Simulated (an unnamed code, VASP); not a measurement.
One calculation of MgF2, two programs

The input INCAR:

```
SYSTEM = MgF2
  PREC = Accurate
  ENCUT = 840
  EDIFF = 1E-6
  ISMEAR = 0
  SIGMA = 0.02
  LREAL = .False.
  LASPH = .True.
  NELM = 120
  ALGO = Normal
  ISIF = 2
  LWAVE = .False.
  LCHARG = .False.
  GGA = PE
  NBANDS = 33
  GGA_COMPAT = .False.
```

Contents of KPOINTS:

```
Automatic mesh
0
Gamma
  4 4 6
  0 0 0
```

The input POSCAR:

```
MgF2
1.0
    4.6250000000      0.0000000000      0.0000000000
    0.0000000000      4.6250000000      0.0000000000
    0.0000000000      0.0000000000      3.0367400000
Mg F
2 4
Direct
    0.0000000000      0.0000000000      0.0000000000
    0.5000000000      0.5000000000      0.5000000000
    0.3030000000      0.3030000000      0.0000000000
    0.1970000000      0.8030000000      0.5000000000
    0.6970000000      0.6970000000      0.0000000000
    0.8030000000      0.1970000000      0.5000000000
```

Input for the unnamed code:

```yaml
crystal:
  lattice:
    - [4.625, 0.0, 0.0]
    - [0.0, 4.625, 0.0]
    - [0.0, 0.0, 3.03674]
  atoms:
    - { symbol: Mg, position: [0.0, 0.0, 0.0] }
    - { symbol: Mg, position: [0.5, 0.5, 0.5] }
    - { symbol: F, position: [0.303, 0.303, 0.0] }
    - { symbol: F, position: [0.197, 0.803, 0.5] }
    - { symbol: F, position: [0.697, 0.697, 0.0] }
    - { symbol: F, position: [0.803, 0.197, 0.5] }
basis:
  ecutwfc: 520.0
kpoints:
  mp_grid:
    grid: [4, 4, 6]
hamiltonian:
  xc: pbe
scf:
  occupations:
    method: gaussian
    width: 0.02
output:
  stress: true
```

Alike in both runs: task single point; functional PBE; k mesh 4 × 4 × 6; occupations gaussian, width 0.02 eV; no spin polarisation.

```csv
,VASP,unnamed code
version,VASP 6.6.1,unnamed code
potentials or method,"VASP PAW PBE potentials, release 64 (Mg_sv, F), cutoff 840 eV","plane waves, PAW"
valence electrons in the cell,48,48
```

|  | VASP | unnamed code | unnamed code less VASP |
| --- | --- | --- | --- |
| pressure (GPa) | 5.2 | 5.2 | -0.01 |
| traceless stress, the component that is largest in VASP (GPa) | 0.83 | 0.70 | -0.127 |
